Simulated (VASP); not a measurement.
# MnSi2Mo2 (P4/mbm) in VASP: single point with PBE+D3(BJ)+U

Aim: the single point of MnSi2Mo2 with PBE+D3(BJ)+U.

Everything below comes from runs of VASP 6.6.1. Logs are shortened: lines on timing, memory, paths and dates and some standing lists are left out, and cuts for length are marked.

## Step 1: The cell of the first run

The structure is tetragonal, space group P4/mbm (No. 127). Conventional cell: a = 6.299 Å, b = 6.299 Å, c = 3.440 Å, α = 90.00°, β = 90.00°, γ = 90.00°. Mn (site symmetry 4/m) has 4 Si at 2.55 Å and 8 Mo at 2.88 Å and 2 Mn at 3.44 Å within 3.5 Å. Si (site symmetry m2m) has 1 Si at 1.96 Å and 6 Mo at 2.54 to 2.55 Å and 2 Mn at 2.55 Å within 2.6 Å. Mo (site symmetry m2m) has 6 Si at 2.54 to 2.55 Å and 4 Mn at 2.88 Å and 7 Mo at 3.21 to 3.44 Å within 3.5 Å.

## Step 2: Single point, PBE+D3(BJ)+U

File INCAR:

```
SYSTEM = MnSi2Mo2
PREC = Accurate
ENCUT = 520
EDIFF = 1E-6
ISMEAR = -1
SIGMA = 0.1
LREAL = .FALSE.
LASPH = .TRUE.
NELM = 150
ALGO = Normal
ISIF = 2
LWAVE = .FALSE.
LCHARG = .TRUE.
LMAXMIX = 4
LDAU = .TRUE.
LDAUTYPE = 2
LDAUL = 2 -1 -1
LDAUU = 8 0 0
LDAUJ = 0 0 0
LDAUPRINT = 1
GGA = PE
IVDW = 12
LELF = .TRUE.
LVHAR = .TRUE.
NBANDS = 60
```

File KPOINTS:

```
regular mesh
0
G
  3 3 5
  0 0 0
```

File POSCAR:

```
MnSi2Mo2
1.0
    6.2985690000      0.0000000000      0.0000000000
    0.0000000000      6.2985690000      0.0000000000
    0.0000000000      0.0000000000      3.4399380000
Mn Si Mo
2 4 4
Direct
    0.0000000000      0.0000000000      0.0000000000
    0.5000000000      0.5000000000      0.0000000000
    0.3900000000      0.8900000000      0.0000000000
    0.1100000000      0.3900000000      0.0000000000
    0.6100000000      0.1100000000      0.0000000000
    0.8900000000      0.6100000000      0.0000000000
    0.1800000000      0.6800000000      0.5000000000
    0.3200000000      0.1800000000      0.5000000000
    0.8200000000      0.3200000000      0.5000000000
    0.6800000000      0.8200000000      0.5000000000
```

Potentials or basis: VASP PAW PBE potentials, release 64 (Mn_pv, Si, Mo_sv).

The run is started by

```bash
$ cat potpaw_PBE.64/Mn_pv/POTCAR potpaw_PBE.64/Si/POTCAR potpaw_PBE.64/Mo_sv/POTCAR > POTCAR
$ mpirun -np 1 vasp_std > vasp.out
```

OUTCAR:

```text
SYSTEM = MnSi2Mo2
   PREC = Accurate
   ENCUT = 520
   EDIFF = 1E-6
   ISMEAR = -1
   LREAL = .FALSE.
   LASPH = .TRUE.
   NELM = 150
   ISIF = 2
   GGA = PE
   IVDW = 12
 IVDW          = 12

 ion  position               nearest neighbor table
   1  0.000  0.000  0.000-   3 2.55   4 2.55   5 2.55   6 2.55   7 2.88   8 2.88   9 2.88  10 2.88
                             7 2.88   8 2.88   9 2.88  10 2.88
   2  0.500  0.500  0.000-   3 2.55   4 2.55   5 2.55   6 2.55   7 2.88   8 2.88   9 2.88  10 2.88
                             7 2.88   8 2.88   9 2.88  10 2.88
   3  0.390  0.890  0.000-   5 1.96   7 2.54   7 2.54  10 2.55   8 2.55   8 2.55  10 2.55   2 2.55
                             1 2.55
   4  0.110  0.390  0.000-   6 1.96   8 2.54   8 2.54   9 2.55   7 2.55   7 2.55   9 2.55   2 2.55
                             1 2.55
   5  0.610  0.110  0.000-   3 1.96   9 2.54   9 2.54  10 2.55   8 2.55   8 2.55  10 2.55   2 2.55
                             1 2.55
   6  0.890  0.610  0.000-   4 1.96  10 2.54  10 2.54   7 2.55   7 2.55   9 2.55   9 2.55   2 2.55
                             1 2.55
   7  0.180  0.680  0.500-   3 2.54   3 2.54   6 2.55   4 2.55   4 2.55   6 2.55   2 2.88   2 2.88
                             1 2.88   1 2.88   9 3.21  10 3.27   8 3.27   8 3.27  10 3.27
   8  0.320  0.180  0.500-   4 2.54   4 2.54   5 2.55   3 2.55   3 2.55   5 2.55   2 2.88   2 2.88
                             1 2.88   1 2.88  10 3.21   7 3.27   9 3.27   7 3.27   9 3.27
   9  0.820  0.320  0.500-   5 2.54   5 2.54   6 2.55   4 2.55   4 2.55   6 2.55   2 2.88   2 2.88
                             1 2.88   1 2.88   7 3.21  10 3.27   8 3.27  10 3.27   8 3.27
  10  0.680  0.820  0.500-   6 2.54   6 2.54   3 2.55   3 2.55   5 2.55   5 2.55   2 2.88   2 2.88
                             1 2.88   1 2.88   8 3.21   9 3.27   7 3.27   9 3.27   7 3.27

  LATTYP: Found a simple tetragonal cell.
 ALAT       =     6.2985690000
 C/A-ratio  =     0.5461459579

  Lattice vectors:

 A1 = (   6.2985690000,   0.0000000000,   0.0000000000)
 A2 = (   0.0000000000,   6.2985690000,   0.0000000000)
 A3 = (   0.0000000000,   0.0000000000,   3.4399380000)

Analysis of symmetry for initial positions (statically):
=====================================================================
 Subroutine PRICEL returns:
 Original cell was already a primitive cell.

 Routine SETGRP: Setting up the symmetry group for a
 simple tetragonal supercell.

 Subroutine GETGRP returns: Found 16 space group operations
 (whereof  8 operations were pure point group operations)
 out of a pool of 16 trial point group operations.

[... 216 lines left out ...]
  o =  0.0936  v =  0.0000  0.0000  0.0000  0.0000  0.0000  0.8111 -0.0000  0.0000  0.0000 -0.5849      0.0000  0.0000  0.0000  0.0000  0.0000  0.0000  0.0000  0.0000  0.0000  0.0000
  o =  0.8071  v = -0.0000 -1.0000  0.0000 -0.0060 -0.0000  0.0000  0.0000  0.0000  0.0000  0.0000      0.0000  0.0000  0.0000  0.0000  0.0000  0.0000  0.0000  0.0000  0.0000  0.0000
  o =  0.8071  v =  0.0000  0.0000  0.0000  0.0000  0.0000 -0.0000 -1.0000  0.0000 -0.0060 -0.0000      0.0000  0.0000  0.0000  0.0000  0.0000  0.0000  0.0000  0.0000  0.0000  0.0000
  o =  0.8071  v =  0.0000  0.0060  0.0000 -1.0000 -0.0000  0.0000  0.0000  0.0000  0.0000  0.0000      0.0000  0.0000  0.0000  0.0000  0.0000  0.0000  0.0000  0.0000  0.0000  0.0000
  o =  0.8071  v =  0.0000  0.0000  0.0000  0.0000  0.0000  0.0000  0.0060  0.0000 -1.0000 -0.0000      0.0000  0.0000  0.0000  0.0000  0.0000  0.0000  0.0000  0.0000  0.0000  0.0000
  o =  0.8481  v =  0.5849 -0.0000 -0.0000 -0.0000  0.8111  0.0000  0.0000  0.0000  0.0000  0.0000      0.0000  0.0000  0.0000  0.0000  0.0000  0.0000  0.0000  0.0000  0.0000  0.0000
  o =  0.8481  v =  0.0000  0.0000  0.0000  0.0000  0.0000  0.5849 -0.0000 -0.0000 -0.0000  0.8111      0.0000  0.0000  0.0000  0.0000  0.0000  0.0000  0.0000  0.0000  0.0000  0.0000

 number of electron      97.9999992 magnetization

 Free energy of the ion-electron system (eV)
  ---------------------------------------------------
  ext. energy  EPLUGINS =         0.00000000
  ---------------------------------------------------
  free energy    TOTEN  =       -67.88318890 eV

  energy without entropy =      -67.71620691  energy(sigma->0) =      -67.79969790

 E-fermi :  11.8312     XC(G=0): -12.6949

 val. band max:       11.5967983805   @ k =   0.3333   0.3333   0.2000
 cond. band min:      11.8742952966   @ k =   0.3333   0.0000   0.4000
 fundamental gap:      0.2774969161
 Fermi energy:        11.8311788050

 k-point     1 :       0.0000    0.0000    0.0000
  band No.  band energies     occupation
      1     -49.2133      2.00000
      2     -49.1911      2.00000
      3     -49.1911      2.00000
      4     -49.1871      2.00000
      5     -35.5706      2.00000
      6     -35.5703      2.00000
[... 556 lines left out ...]
     59      15.2264      0.00000
     60      15.2896      0.00000

------------------------ aborting loop because EDIFF is reached ----------------------------------------

 Edisp (eV)   -5.47408

 E8    (eV) :    -2.4439

  FORCE on cell =-STRESS in cart. coord.  units (eV):
  Direction    XX          YY          ZZ          XY          YZ          ZX
  --------------------------------------------------------------------------------------
  -------------------------------------------------------------------------------------
  Total      11.23156    11.23156    -4.82761     0.00000     0.00000    -0.00000
  in kB     131.86091   131.86091   -56.67721     0.00000     0.00000    -0.00000
  external pressure =       69.01 kB  Pullay stress =        0.00 kB

 VOLUME and BASIS-vectors are now :
 -----------------------------------------------------------------------------
  energy-cutoff  :      520.00
  volume of cell :      136.47
      direct lattice vectors                 reciprocal lattice vectors
     6.298569000  0.000000000  0.000000000     0.158766221  0.000000000  0.000000000
     0.000000000  6.298569000  0.000000000     0.000000000  0.158766221  0.000000000
     0.000000000  0.000000000  3.439938000     0.000000000  0.000000000  0.290702914

 POSITION                                       TOTAL-FORCE (eV/Angst)
 -----------------------------------------------------------------------------------
      0.00000      0.00000      0.00000         0.000000     -0.000000      0.000000
      3.14928      3.14928      0.00000         0.000000     -0.000000      0.000000
      2.45644      5.60573      0.00000        -5.343512     -5.343512      0.000000
      0.69284      2.45644      0.00000         5.343512     -5.343512     -0.000000
      3.84213      0.69284      0.00000         5.343512      5.343512      0.000000
      5.60573      3.84213      0.00000        -5.343512      5.343512      0.000000
      1.13374      4.28303      1.71997        -0.355187     -0.355187      0.000000
      2.01554      1.13374      1.71997         0.355187     -0.355187     -0.000000
      5.16483      2.01554      1.71997         0.355187      0.355187      0.000000
      4.28303      5.16483      1.71997        -0.355187      0.355187      0.000000
 -----------------------------------------------------------------------------------
    total drift:                               -0.000000      0.000000     -0.000000

  FREE ENERGIE OF THE ION-ELECTRON SYSTEM (eV)
  ---------------------------------------------------
  free  energy   TOTEN  =       -73.3572681141 eV

  energy  without entropy=      -73.1902861258  energy(sigma->0) =      -73.27377712
```

Wall time 4.1 min (1 thread of Intel Xeon 8481C, shared host); peak memory 0.28 GiB.

What came out:

```
Free energy                : -73.3573 eV
Pressure                   : 6.9 GPa
Largest force              : 7.557 eV/Å
Band gap on the k mesh     : zero (bands 49 and 50 overlap by 0.45 eV)
Dispersion energy per atom : -0.547 eV
```

Forces in eV/Å, atoms in the order of the input:
```
Mn   0.000  0.000  0.000
Mn   0.000  0.000  0.000
Si  -5.344 -5.344  0.000
Si   5.344 -5.344  0.000
Si   5.344  5.344  0.000
Si  -5.344  5.344  0.000
Mo  -0.355 -0.355  0.000
Mo   0.355 -0.355  0.000
Mo   0.355  0.355  0.000
Mo  -0.355  0.355  0.000
```

Stress tensor (GPa, compression positive):
```
13.19  0.00  0.00
 0.00 13.19  0.00
 0.00  0.00 -5.67
```

Levels at points of the mesh, in eV from the Fermi level:
```
           k point  band 46  band 47  band 48  band 49  band 50  band 51
(0.00, 0.00, 0.00)    -1.02    -1.02    -0.95     0.15     0.27     0.27
```

Eigenvalues of the final occupation matrices:
```
    site  spin  trace               eigenvalues
site 1 d     1   2.59  0.04 0.09 0.81 0.81 0.85
site 1 d     2   2.59  0.04 0.09 0.81 0.81 0.85
site 2 d     1   2.59  0.04 0.09 0.81 0.81 0.85
site 2 d     2   2.59  0.04 0.09 0.81 0.81 0.85
```

Caveat: the k points lie up to 0.37 Å⁻¹ apart; three body term missing; the run has no spin polarisation; U without spin polarisation on a metal has little footing; the U is typed as a test and isn't derived for this compound; forces of over 1 eV/Å act on the atoms, so gaps and moduli don't describe the material at rest. Spin polarisation is off, so any magnetic state and its effect on volume and gap are missing.

The gap in the log of VASP goes by the Fermi energy; the results here count the filled bands.